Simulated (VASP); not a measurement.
A run of VASP 6.6.1:

File INCAR:

```
PREC = Accurate
ENCUT = 520
EDIFF = 1E-6
ISMEAR = 0
SIGMA = 0.15
LREAL = False
LASPH = True
NELM = 100
ALGO = Fast
ISIF = 2
LWAVE = False
LCHARG = False
GGA = PE
NBANDS = 13
```

Contents of KPOINTS:

```
Automatic mesh
0
Gamma
  22 22 22
```

Contents of POSCAR:

```
W
1.0
   -1.8720207957      1.6602049895      1.6602049895
    1.6602049895     -1.8720207957      1.6602049895
    1.6602049895      1.6602049895     -1.8720207957
W
1
Direct
    0.0000000000      0.0000000000      0.0000000000
```

Potentials or basis: VASP PAW PBE potentials, release 64 (W_sv).

Run with:

```bash
$ cat potpaw_PBE.64/W_sv/POTCAR > POTCAR
$ mpirun -np 1 vasp_std > vasp.out
```

Hardware: 1 thread of Intel(R) Xeon(R) 6975P-C (Granite Rapids), on a shared host.

Q: Estimate the wall time of this run.

A: Run time: 69 s on 1 thread of Intel(R) Xeon(R) 6975P-C (Granite Rapids), on a shared host, peak memory 0.33 GiB. Counts: scf iterations 13, k points 1024.
